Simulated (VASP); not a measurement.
# As in VASP: single point with PBE+D3(BJ)

Aim: the single point of As with PBE+D3(BJ).

All numbers are computed with VASP 6.6.1; they aren't measurements. Logs are shortened: lines on timing, memory, paths and dates and some standing lists are left out, and cuts for length are marked.

### 1 The cell of the first run

The cell holds a slab with vacuum, 2 atoms: a = 3.507 Å, b = 3.507 Å, c = 24.026 Å, α = 90.00°, β = 90.00°, γ = 120.00°.

### 2 Single point, PBE+D3(BJ)

The input, INCAR:

```
PREC = Accurate ; ENCUT = 400
EDIFF = 1E-6 ; ISMEAR = 0
SIGMA = 0.04 ; LREAL = F
LASPH = T ; NELM = 120
ALGO = Normal ; ISIF = 2
LWAVE = F ; LCHARG = F
LDIPOL = T ; IDIPOL = 3
DIPOL = 0.5 0.5 0.667 ; GGA = PE
IVDW = 12 ; NBANDS = 12
GGA_COMPAT = F ; NELMDL = -8
```

The input, KPOINTS:

```
Automatic mesh
0
Gamma
  12 12 1
```

The input, POSCAR:

```
As
1.0
    3.5065460140      0.0000000000      0.0000000000
   -1.7532730070      3.0367579276      0.0000000000
    0.0000000000      0.0000000000     24.0261921965
As
2
Direct
    0.6666666667      0.3333333333      0.6374390774
    0.3333333333      0.6666666667      0.6968918502
```

Potentials or basis: VASP PAW PBE potentials, release 64 (As).

Launch:

```bash
$ cat potpaw_PBE.64/As/POTCAR > POTCAR
$ mpirun -np 1 vasp_std > vasp.out
```

OUTCAR:

```text
PREC = Accurate
   ENCUT = 400
   EDIFF = 1E-6
   ISMEAR = 0
   LREAL = F
   LASPH = T
   NELM = 120
   ISIF = 2
   GGA = PE
   IVDW = 12
   NELMDL = -8
 IVDW          = 12

 ion  position               nearest neighbor table
   1  0.667  0.333  0.637-   2 2.48   2 2.48   2 2.48
   2  0.333  0.667  0.697-   1 2.48   1 2.48   1 2.48

  LATTYP: Found a hexagonal cell.
 ALAT       =     3.5065460140
 C/A-ratio  =     6.8518114693

  Lattice vectors:

 A1 = (   3.5065460140,   0.0000000000,   0.0000000000)
 A2 = (  -1.7532730070,   3.0367579276,   0.0000000000)
 A3 = (   0.0000000000,   0.0000000000,  24.0261921965)

Analysis of symmetry for initial positions (statically):
=====================================================================
 Subroutine PRICEL returns:
 Original cell was already a primitive cell.

 Routine SETGRP: Setting up the symmetry group for a
 hexagonal supercell.

 Subroutine GETGRP returns: Found 12 space group operations
 (whereof  6 operations were pure point group operations)
 out of a pool of 24 trial point group operations.

The static configuration has the point symmetry C_3v.
 The point group associated with its full space group is D_3d.

Analysis of symmetry for dynamics (positions and initial velocities):
=====================================================================
 Subroutine PRICEL returns:
 Original cell was already a primitive cell.

 Routine SETGRP: Setting up the symmetry group for a
 hexagonal supercell.

 Subroutine GETGRP returns: Found 12 space group operations
 (whereof  6 operations were pure point group operations)
 out of a pool of 24 trial point group operations.

The dynamic configuration has the point symmetry C_3v.
 The point group associated with its full space group is D_3d.

 Subroutine INISYM returns: Found 12 space group operations
 (whereof  6 operations are pure point group operations),
 and found     1 'primitive' translations

----------------------------------------------------------------------------------------

                                     Primitive cell

  volume of cell :     255.8437

  direct lattice vectors                    reciprocal lattice vectors
     3.506546014  0.000000000  0.000000000     0.285180915  0.164649278  0.000000000
    -1.753273007  3.036757928  0.000000000     0.000000000  0.329298556  0.000000000
     0.000000000  0.000000000 24.026192196     0.000000000  0.000000000  0.041621244

  length of vectors
     3.506546014  3.506546014 24.026192196     0.329298556  0.329298556  0.041621244

  position of ions in fractional coordinates (direct lattice)
     0.666666667  0.333333333  0.637439077
     0.333333333  0.666666667  0.696891850

  ion indices of the primitive-cell ions
   primitive index   ion index
                 1           1
                 2           2

----------------------------------------------------------------------------------------

 KPOINTS: Automatic mesh

Automatic generation of k-mesh.
 Grid dimensions read from file:
 generate k-points for:   12   12    1

 Generating k-lattice:

  Cartesian coordinates                     Fractional coordinates (reciprocal lattice)
     0.023765076  0.013720773  0.000000000     0.083333333  0.000000000  0.000000000
     0.000000000  0.027441546  0.000000000     0.000000000  0.083333333  0.000000000
     0.000000000  0.000000000  0.041621244     0.000000000  0.000000000  1.000000000

  Length of vectors
     0.027441546  0.027441546  0.041621244

  Shift w.r.t. Gamma in fractional coordinates (k-lattice)
     0.000000000  0.000000000  0.000000000

 Subroutine IBZKPT returns following result:
 ===========================================

 Found     19 irreducible k-points:

 Following reciprocal coordinates:
            Coordinates               Weight
  0.000000  0.000000  0.000000      1.000000
  0.083333 -0.000000  0.000000      6.000000
  0.166667  0.000000  0.000000      6.000000
  0.250000 -0.000000  0.000000      6.000000
  0.333333 -0.000000  0.000000      6.000000
  0.416667 -0.000000  0.000000      6.000000
[... 11 lines left out ...]
  0.333333  0.250000  0.000000     12.000000
  0.333333  0.333333  0.000000      2.000000
   k-points           NKPTS =     19   k-points in BZ     NKDIM =     19   number of bands    NBANDS=     12
   number of dos      NEDOS =    301   number of ions     NIONS =      2
   total plane-waves  NPLWV =  92160
   dimension x,y,z NGX =    24 NGY =   24 NGZ =  160
   dimension x,y,z NGXF=    48 NGYF=   48 NGZF=  320
   ions per type =               2
   NGX,Y,Z   is equivalent  to a cutoff of  11.38, 11.38, 11.07 a.u.
   NGXF,Y,Z  is equivalent  to a cutoff of  22.76, 22.76, 22.14 a.u.
 SYSTEM =  unknown system
   PREC   = accura    normal or accurate (medium, high low for compatibility)
   ISTART =      0    job   : 0-new  1-cont  2-samecut
   ICHARG =      2    charge: 1-file 2-atom 10-const
   ISPIN  =      1    spin polarized calculation?
   LNONCOLLINEAR =      F non collinear calculations
   LSORBIT =      F    spin-orbit coupling
   LASPH  =      T    aspherical Exc in radial PAW
   ENCUT  =  400.0 eV  29.40 Ry    5.42 a.u.   5.72  5.72 39.18*2*pi/ulx,y,z
   NELM   =    120;   NELMIN=  2; NELMDL= -8     # of ELM steps
   EDIFF  = 0.1E-05   stopping-criterion for ELM
   LREAL  =      F    real-space projection
   EDIFFG = 0.1E-04   stopping-criterion for IOM
   NSW    =      0    number of steps for IOM
   IBRION =     -1    ionic relax: 0-MD 1-quasi-New 2-CG
   NFREE  =      0    steps in history (QN), initial steepest desc. (CG)
   ISIF   =      2    stress and relaxation
   ISYM   =      2    0-nonsym 1-usesym 2-fastsym
   POTIM  = 0.5000    time-step for ionic-motion
   TEBEG  =    0.0;   TEEND  =   0.0 temperature during run
   PSTRESS=    0.0 pullay stress
   NELECT =      10.0000    total number of electrons
   NUPDOWN=      -1.0000    fix difference up-down
   EMIN   =  10.00;   EMAX   =-10.00  energy-range for DOS
   EFERMI =   0.00;   METHOD = LEGACY
   ISMEAR =     0;   SIGMA  =   0.04  broadening in eV -4-tet -1-fermi 0-gaus
   EFERMI_NEDOS =   21; number of points for ismear=-14 and -15
   IALGO  =     38    algorithm
   IMIX   =      4    mixing-type and parameters
     AMIX     =   0.40;   BMIX     =  1.00
     AMIX_MAG =   1.60;   BMIX_MAG =  1.00
  volume/ion in A,a.u.               =     127.92       863.26
  Fermi-wavevector in a.u.,A,eV,Ry     =   0.555584  1.049902  4.199763  0.308674
  Thomas-Fermi vector in A             =   1.589384
   LORBIT       =      0    0 simple, 1 ext, 2 COOP (PROOUT), +10 PAW based schemes
   GGA     = PE    functional components
   LHFCALC =     F    Hartree Fock is set to
   AEXX    =    0.0000 exact exchange contribution
   IVDW    =    12    specifies the selected vdW correction
   LEPSILON=     F    determine dielectric tensor
   LRPA    =     F    only Hartree local field effects (RPA)
 non-spin polarized calculation
 Gauss-broadening in eV      SIGMA  =   0.04
  energy-cutoff  :      400.00
  volume of cell :      255.84
 maximum number of plane-waves:      4672
 NGX is ok and might be reduce to    24

 dipolmoment           0.000000      0.000000     -0.000000 electrons x Angstroem

 number of electron      10.0000001 magnetization

 dipolmoment           0.000000      0.000000      0.000003 electrons x Angstroem

 Free energy of the ion-electron system (eV)
  ---------------------------------------------------
  ext. energy  EPLUGINS =         0.00000000
  ---------------------------------------------------
  free energy    TOTEN  =        -9.29681167 eV

  energy without entropy =       -9.29681167  energy(sigma->0) =       -9.29681167

 E-fermi :  -3.1062     XC(G=0):  -2.2408

 val. band max:       -3.3245692273   @ k =   0.0000   0.0000   0.0000
 cond. band min:      -2.0418030839   @ k =   0.3333  -0.0000   0.0000
 fundamental gap:      1.2827661434
 Fermi energy:        -3.1061864311

 k-point     1 :       0.0000    0.0000    0.0000
  band No.  band energies     occupation
      1     -17.4495      2.00000
      2     -11.0407      2.00000
      3      -4.5068      2.00000
      4      -3.3246      2.00000
      5      -3.3246      2.00000
      6      -1.1543      0.00000
      7       0.1415      0.00000
      8       0.1415      0.00000
      9       1.1326      0.00000
     10       1.3652      0.00000
     11       1.8758      0.00000
     12       2.2418      0.00000

 k-point     2 :       0.0833   -0.0000    0.0000
  band No.  band energies     occupation
      1     -17.3500      2.00000
      2     -11.0068      2.00000
      3      -4.4486      2.00000
      4      -4.2893      2.00000
      5      -3.5578      2.00000
      6      -0.6249      0.00000
      7       0.0580      0.00000
      8       0.3628      0.00000
      9       1.3102      0.00000
     10       1.4842      0.00000
     11       1.9893      0.00000
     12       2.3634      0.00000

 k-point     3 :       0.1667    0.0000    0.0000
  band No.  band energies     occupation
      1     -17.0544      2.00000
      2     -10.9486      2.00000
      3      -5.7710      2.00000
      4      -4.3077      2.00000
      5      -4.0664      2.00000
      6      -1.1765      0.00000
      7       0.7340      0.00000
      8       0.7704      0.00000
      9       1.6809      0.00000
     10       1.8941      0.00000
     11       2.3293      0.00000
     12       2.7051      0.00000
[... 211 lines left out ...]
 k-point    18 :       0.3333    0.2500    0.0000
  band No.  band energies     occupation
      1     -14.2792      2.00000
      2     -12.9787      2.00000
      3      -7.9324      2.00000
      4      -6.2652      2.00000
      5      -5.3078      2.00000
      6      -1.5990      0.00000
      7       0.3901      0.00000
      8       1.1431      0.00000
      9       4.3462      0.00000
     10       4.7909      0.00000
     11       5.0203      0.00000
     12       5.6603      0.00000

 k-point    19 :       0.3333    0.3333    0.0000
  band No.  band energies     occupation
      1     -13.6052      2.00000
      2     -13.6052      2.00000
      3      -8.1897      2.00000
      4      -5.7615      2.00000
      5      -5.7615      2.00000
      6      -1.8781      0.00000
      7       0.9185      0.00000
      8       0.9185      0.00000
      9       4.4700      0.00000
     10       5.6750      0.00000
     11       5.6750      0.00000
     12       6.3412      0.00000

------------------------ aborting loop because EDIFF is reached ----------------------------------------

 vacuum level on the upper side and lower side of the slab       (xc-potential included)        -0.007        -0.007

 Edisp (eV)   -0.43904

 E8    (eV) :    -0.1989

  FORCE on cell =-STRESS in cart. coord.  units (eV):
  Direction    XX          YY          ZZ          XY          YZ          ZX
  --------------------------------------------------------------------------------------
  -------------------------------------------------------------------------------------
  Total       0.83088     0.83088    -0.10979     0.00000     0.00000     0.00000
  in kB       5.20327     5.20327    -0.68755     0.00000     0.00000     0.00000
  external pressure =        3.24 kB  Pullay stress =        0.00 kB

 VOLUME and BASIS-vectors are now :
 -----------------------------------------------------------------------------
  energy-cutoff  :      400.00
  volume of cell :      255.84
      direct lattice vectors                 reciprocal lattice vectors
     3.506546014  0.000000000  0.000000000     0.285180915  0.164649278  0.000000000
    -1.753273007  3.036757928  0.000000000     0.000000000  0.329298556  0.000000000
     0.000000000  0.000000000 24.026192196     0.000000000  0.000000000  0.041621244

 POSITION                                       TOTAL-FORCE (eV/Angst)
 -----------------------------------------------------------------------------------
      1.75327      1.01225     15.31523         0.000000     -0.000000      0.071614
     -0.00000      2.02451     16.74366        -0.000000      0.000000     -0.071614
 -----------------------------------------------------------------------------------
    total drift:                               -0.000000     -0.000000      0.000020

  FREE ENERGIE OF THE ION-ELECTRON SYSTEM (eV)
  ---------------------------------------------------
  free  energy   TOTEN  =        -9.7358528674 eV

  energy  without entropy=       -9.7358528674  energy(sigma->0) =       -9.73585287

 vacuum level on the upper side and lower side of the slab         1.626         1.626
```

Wall time 2 min (1 thread of Intel Xeon (Emerald Rapids), shared host); peak memory 0.28 GiB.

Results:

```yaml
Free_energy: -9.7359 eV
Largest_force: 0.072 eV/Å
Band_gap_on_the_k_mesh: 1.28 eV (least direct gap 2.17 eV)
Dispersion_energy_per_atom: -0.220 eV
```

Forces on the atoms (eV/Å):
```
As   0.000  0.000  0.072
As   0.000  0.000 -0.072
```
